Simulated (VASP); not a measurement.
# ScTiTe3 in VASP: further runs, part 2 of 2

VASP 6.6.1. Earlier steps stand in the parts before.

**3. Single point, PBE**

This run uses another cell than the first one, of 30.25 Å³/atom.

File INCAR:

```
SYSTEM = ScTiTe3
PREC     = Accurate       ! precision mode
ENCUT    = 500            ! plane-wave cutoff, eV
EDIFF    = 1E-6           ! SCF threshold, eV
ISMEAR   = 0              ! smearing method
SIGMA    = 0.2            ! smearing width, eV
LREAL    = .False.        ! projectors in reciprocal space
LASPH    = .True.         ! aspherical terms in the spheres
NELM     = 120            ! most SCF steps
ALGO     = Normal         ! electronic algorithm
ISIF     = 2              ! what is computed and relaxed
LWAVE    = .False.        ! write WAVECAR
LCHARG   = .False.        ! write CHGCAR
GGA      = PE             ! functional
NBANDS   = 28             ! bands
GGA_COMPAT= .False.
```

File KPOINTS:

```
regular mesh
0
Gamma
  3 3 4
  0 0 0
```

File POSCAR:

```
ScTiTe3
1.0
    3.7711433562     -3.7862296578      0.0000000000
    3.7711433562      3.7862296578      0.0000000000
    0.0000000000      0.0000000000      5.2962559825
Sc Ti Te
1 1 3
Direct
    0.0000000000      0.0000000000      0.5000000000
    0.5000000000      0.5000000000      0.0000000000
    0.5000000000      0.0000000000      0.0000000000
    0.0000000000      0.5000000000      0.0000000000
    0.5000000000      0.5000000000      0.5000000000
```

Potentials or basis: VASP PAW PBE potentials, release 64 (Sc_sv, Ti_sv, Te).

Run with:

```bash
$ cat potpaw_PBE.64/Sc_sv/POTCAR potpaw_PBE.64/Ti_sv/POTCAR potpaw_PBE.64/Te/POTCAR > POTCAR
$ mpirun -np 1 vasp_std > vasp.out
```

OUTCAR:

```text
SYSTEM = ScTiTe3
   PREC = Accurate
   ENCUT = 500
   EDIFF = 1E-6
   ISMEAR = 0
   LREAL = .False.
   LASPH = .True.
   NELM = 120
   ISIF = 2
   GGA = PE

 ion  position               nearest neighbor table
   1  0.000  0.000  0.500-
   2  0.500  0.500  0.000-   5 2.65   5 2.65   3 2.67   4 2.67   3 2.67   4 2.67
   3  0.500  0.000  0.000-   2 2.67   2 2.67
   4  0.000  0.500  0.000-   2 2.67   2 2.67
   5  0.500  0.500  0.500-   2 2.65   2 2.65

  LATTYP: Found a base centered orthorhombic cell.
 ALAT       =     7.5422867124
 B/A-ratio  =     1.0040004583
 C/A-ratio  =     0.7022082539

  Lattice vectors:

 A1 = (   3.7711433562,  -3.7862296578,   0.0000000000)
 A2 = (   3.7711433562,   3.7862296578,   0.0000000000)
 A3 = (   0.0000000000,   0.0000000000,   5.2962559825)

Analysis of symmetry for initial positions (statically):
=====================================================================
 Subroutine PRICEL returns:
 Original cell was already a primitive cell.

 Routine SETGRP: Setting up the symmetry group for a
 base centered orthorhombic supercell.

 Subroutine GETGRP returns: Found  8 space group operations
 (whereof  8 operations were pure point group operations)
 out of a pool of  8 trial point group operations.

The static configuration has the point symmetry D_2h.

Analysis of symmetry for dynamics (positions and initial velocities):
=====================================================================
 Subroutine PRICEL returns:
 Original cell was already a primitive cell.

 Routine SETGRP: Setting up the symmetry group for a
 base centered orthorhombic supercell.

 Subroutine GETGRP returns: Found  8 space group operations
 (whereof  8 operations were pure point group operations)
 out of a pool of  8 trial point group operations.

The dynamic configuration has the point symmetry D_2h.

[... 107 lines left out ...]
   EFERMI_NEDOS =   21; number of points for ismear=-14 and -15
   IALGO  =     38    algorithm
   IMIX   =      4    mixing-type and parameters
     AMIX     =   0.40;   BMIX     =  1.00
     AMIX_MAG =   1.60;   BMIX_MAG =  1.00
  volume/ion in A,a.u.               =      30.25       204.13
  Fermi-wavevector in a.u.,A,eV,Ry     =   1.059522  2.002205 15.273709  1.122586
  Thomas-Fermi vector in A             =   2.194870
   LORBIT       =      0    0 simple, 1 ext, 2 COOP (PROOUT), +10 PAW based schemes
   GGA     = PE    functional components
   LHFCALC =     F    Hartree Fock is set to
   AEXX    =    0.0000 exact exchange contribution
   IVDW    =     0    specifies the selected vdW correction
   LEPSILON=     F    determine dielectric tensor
   LRPA    =     F    only Hartree local field effects (RPA)
 non-spin polarized calculation
 Gauss-broadening in eV      SIGMA  =   0.20
  energy-cutoff  :      500.00
  volume of cell :      151.24
 maximum number of plane-waves:      3863
   NGX = 19   NGY = 19   NGZ = 19

 number of electron      41.0000006 magnetization

 Free energy of the ion-electron system (eV)
  ---------------------------------------------------
  ext. energy  EPLUGINS =         0.00000000
  ---------------------------------------------------
  free energy    TOTEN  =       -24.31479252 eV

  energy without entropy =      -24.21721974  energy(sigma->0) =      -24.26600613

 E-fermi :   5.8070     XC(G=0):  -9.2715

 val. band max:        5.7590088777   @ k =   0.0000   0.0000   0.0000
 cond. band min:       5.8990082348   @ k =  -0.3333   0.3333   0.5000
 fundamental gap:      0.1399993571
 Fermi energy:         5.8069811616

 k-point     1 :       0.0000    0.0000    0.0000
  band No.  band energies     occupation
      1     -51.9286      2.00000
      2     -45.7360      2.00000
      3     -28.2239      2.00000
      4     -28.2234      2.00000
      5     -28.2183      2.00000
      6     -24.3484      2.00000
[... 361 lines left out ...]
     27       6.6579      0.00000
     28       6.7544      0.00000

------------------------ aborting loop because EDIFF is reached ----------------------------------------

  FORCE on cell =-STRESS in cart. coord.  units (eV):
  Direction    XX          YY          ZZ          XY          YZ          ZX
  --------------------------------------------------------------------------------------
  -------------------------------------------------------------------------------------
  Total        0.0128406     -0.0201223      0.0764124      0.0000000      0.0000000      0.0000000
  in kB        0.1360243     -0.2131619      0.8094599      0.0000000      0.0000000      0.0000000
  external PRESSURE =       0.2441074 kB  Pullay stress =       0.0000000 kB

 VOLUME and BASIS-vectors are now :
 -----------------------------------------------------------------------------
  energy-cutoff  :      500.00
  volume of cell :      151.24
      direct lattice vectors                 reciprocal lattice vectors
     3.771143356 -3.786229658  0.000000000     0.132585784 -0.132057494  0.000000000
     3.771143356  3.786229658  0.000000000     0.132585784  0.132057494  0.000000000
     0.000000000  0.000000000  5.296255982     0.000000000  0.000000000  0.188812626

 POSITION                                       TOTAL-FORCE (eV/Angst)
 -----------------------------------------------------------------------------------
      0.00000      0.00000      2.64813         0.000000      0.000000      0.000000
      3.77114      0.00000      0.00000         0.000000     -0.000000      0.000000
      1.88557     -1.89311      0.00000         0.000000      0.000000      0.000000
      1.88557      1.89311      0.00000         0.000000      0.000000      0.000000
      3.77114      0.00000      2.64813        -0.000000      0.000000      0.000000
 -----------------------------------------------------------------------------------
    total drift:                               -0.000000     -0.000000     -0.000000

  FREE ENERGIE OF THE ION-ELECTRON SYSTEM (eV)
  ---------------------------------------------------
  free  energy   TOTEN  =       -24.3147925237 eV

  energy  without entropy=      -24.2172197406  energy(sigma->0) =      -24.26600613
```

OSZICAR:

```text
N       E                     dE             d eps       ncg     rms          rms(c)
DAV:   1     0.424770615044E+03    0.42477E+03   -0.17833E+04   696   0.129E+03
DAV:   2     0.247924094720E+02   -0.39998E+03   -0.39370E+03   672   0.415E+02
DAV:   3    -0.250519493485E+02   -0.49844E+02   -0.48507E+02  1168   0.123E+02
[... 12 lines left out ...]
DAV:  16    -0.243148256508E+02   -0.63774E-04   -0.33816E-04   924   0.105E-01    0.519E-02
DAV:  17    -0.243148314830E+02   -0.58321E-05   -0.49724E-05  1176   0.390E-02    0.501E-02
DAV:  18    -0.243148041303E+02    0.27353E-04   -0.32202E-05  1024   0.285E-02    0.270E-02
DAV:  19    -0.243147925883E+02    0.11542E-04   -0.26730E-05  1064   0.284E-02    0.759E-03
DAV:  20    -0.243147925237E+02    0.64673E-07   -0.11081E-06   616   0.482E-03
   1 F= -.24314793E+02 E0= -.24266006E+02  d E =-.975728E-01
```

Wall time 66 s (1 thread of Intel Xeon (Emerald Rapids), shared host); peak memory 0.26 GiB.

Results:

```
Free energy            : -24.3148 eV
Pressure               : 0.0 GPa
Band gap on the k mesh : zero (an odd number of electrons rules out a gap without spin polarisation)
```

Levels at points of the mesh, in eV from the Fermi level:
| k point | band 17 | band 18 | band 19 | band 20 | band 21 | band 22 | band 23 | band 24 |
| --- | --- | --- | --- | --- | --- | --- | --- | --- |
| (0.00, 0.00, 0.00) | -1.23 | -0.60 | -0.60 | -0.59 | -0.32 | -0.32 | -0.31 | -0.29 |
| (0.00, 0.00, 0.50) | -2.94 | -2.33 | -0.87 | -0.82 | -0.41 | 0.24 | 0.36 | 1.06 |

Caveat: the k points lie up to 0.39 Å⁻¹ apart, too coarse for converged energies and pressures of a metal; spin-orbit coupling is left out, which moves the levels of the heavy elements; an odd number of electrons without spin polarisation forces a metal; a magnetic or distorted state may lie lower.

**4. Single point, PBE**

This run uses another cell than the first one, of 30.47 Å³/atom.

File INCAR:

```
ALGO = Normal
EDIFF = 1E-6
ENCUT = 500
GGA = PE
GGA_COMPAT = False
ISIF = 2
ISMEAR = 0
LASPH = True
LCHARG = False
LREAL = False
LWAVE = False
NBANDS = 28
NELM = 120
PREC = Accurate
SIGMA = 0.2
```

File KPOINTS:

```
k-points
0
Gamma
  3 3 3
```

File POSCAR:

```
ScTiTe3
1.0
    5.3410831261      0.0000000000      0.0000000000
    0.0000000000      5.3410831261      0.0000000000
    0.0000000000      0.0000000000      5.3410831261
Sc Ti Te
1 1 3
Direct
    0.0000000000      0.0000000000      0.0000000000
    0.5000000000      0.5000000000      0.5000000000
    0.0000000000      0.5000000000      0.5000000000
    0.5000000000      0.0000000000      0.5000000000
    0.5000000000      0.5000000000      0.0000000000
```

Run with:

```bash
$ cat potpaw_PBE.64/Sc_sv/POTCAR potpaw_PBE.64/Ti_sv/POTCAR potpaw_PBE.64/Te/POTCAR > POTCAR
$ mpirun -np 1 vasp_std > vasp.out
```

It took 19 s on 1 thread of Intel Xeon 8481C, shared host; peak memory 0.24 GiB.

Results (log left out):

* Free energy: -24.2393 eV
* Pressure: -0.2 GPa
* Band gap on the k mesh: zero (an odd number of electrons rules out a gap without spin polarisation)

Levels at points of the mesh, in eV from the Fermi level:
```tsv
k point	band 17	band 18	band 19	band 20	band 21	band 22	band 23	band 24
(0.00, 0.00, 0.00)	-1.21	-0.57	-0.57	-0.57	-0.30	-0.29	-0.29	-0.29
```

Caveat: the k points lie up to 0.39 Å⁻¹ apart, too coarse for converged energies and pressures of a metal; spin-orbit coupling is left out, which moves the levels of the heavy elements; an odd number of electrons without spin polarisation forces a metal; a magnetic or distorted state may lie lower.

**5. Overview**

```csv
cell,k mesh,gap on the mesh (eV),pressure (GPa)
"a = 5.442, b = 5.442, c = 5.444 Å, 5 atoms, atomic positions A",4 × 4 × 3,none,0.7
"a = 5.344, b = 5.344, c = 5.296 Å, angles 90.0, 90.0, 90.2°, 5 atoms, atomic positions B",3 × 3 × 4,none,0.0
"a = 5.341 Å, 5 atoms, atomic positions B",3 × 3 × 3,none,-0.2
```

Alike in all rows: task single point; level PBE; potentials or basis VASP PAW PBE potentials, release 64 (Sc_sv, Ti_sv, Te); no spin polarisation; cutoff (eV) 500; smearing gaussian 0.2 eV.

Caveats: all runs use coarse meshes; spin-orbit coupling is left out, which moves the levels of the heavy elements; an odd number of electrons without spin polarisation forces a metal; a magnetic or distorted state may lie lower.

Absolute energies hang on the potentials; compare differences alone.

The gap in the log of VASP goes by the Fermi energy; the results here count the filled bands.